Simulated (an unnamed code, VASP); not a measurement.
# Ta2SiI2O: VASP beside the unnamed code

```
CELL_PARAMETERS angstrom
4.10189 0.00000 0.00000
0.00000 4.10189 0.00000
0.00000 0.00000 8.87309
ATOMIC_POSITIONS crystal
Ta 0.50000 0.00000 0.94589
Ta 0.00000 0.50000 0.94589
Si 0.50000 0.50000 0.12260
I 0.50000 0.50000 0.69105
I 0.00000 0.00000 0.40523
O 0.00000 0.00000 0.88935
```

Change from the starting cell: species swapped into the LaGdBr2O2 type (P4mm, No. 99).

Alike in both runs: functional PBE; k mesh 8 × 8 × 4; occupations gaussian, width 0.1 eV; no spin polarisation.

The unnamed code relaxed the structure, and its values are those at the end. VASP's run is a single point on that final structure, the one shown.

|  | VASP | unnamed code |
| --- | --- | --- |
| version | VASP 6.6.1 | unnamed code |
| potentials or method | VASP PAW PBE potentials, release 64 (Ta_pv, Si, I, O) | scalar-relativistic, plane waves, PAW |
| plane-wave cutoff (eV) | 520 | 420 |
| valence electrons in the cell | 46 | 70 |

```tsv
	VASP	unnamed code	unnamed code less VASP
gap on the k mesh at the Fermi level (eV)	none	none	-
pressure (GPa)	0.1	0.0	-0.11
rms of the force components (eV/Å)	0.006	0.001	-0.0055
```

A gap of «none» marks a metal or a gap that the smearing closes. VASP's potentials hold 46 valence electrons a cell and the unnamed code's 70, so a difference there can come from the potentials and not from the codes.

Neither program's run includes spin-orbit coupling.

Run times:

|  | VASP | unnamed code |
| --- | --- | --- |
| wall time | not given | 217 s |
| run on | 1 core | 1 thread |
| processor | Intel Xeon 8259CL | Intel Xeon at 2.7 GHz |
| launch command | `mpirun -np 1 vasp_std > vasp.out` | `dft run input.yaml --threads 1 --pin off --max-ram 2560MiB --backend cpu --events-out ev --progress --plain --runs-dir out` |

Each run was timed once on a host shared with other jobs, which can slow it. The unnamed code's time covers its whole relaxation, of 7 steps. The unnamed code was a development build.
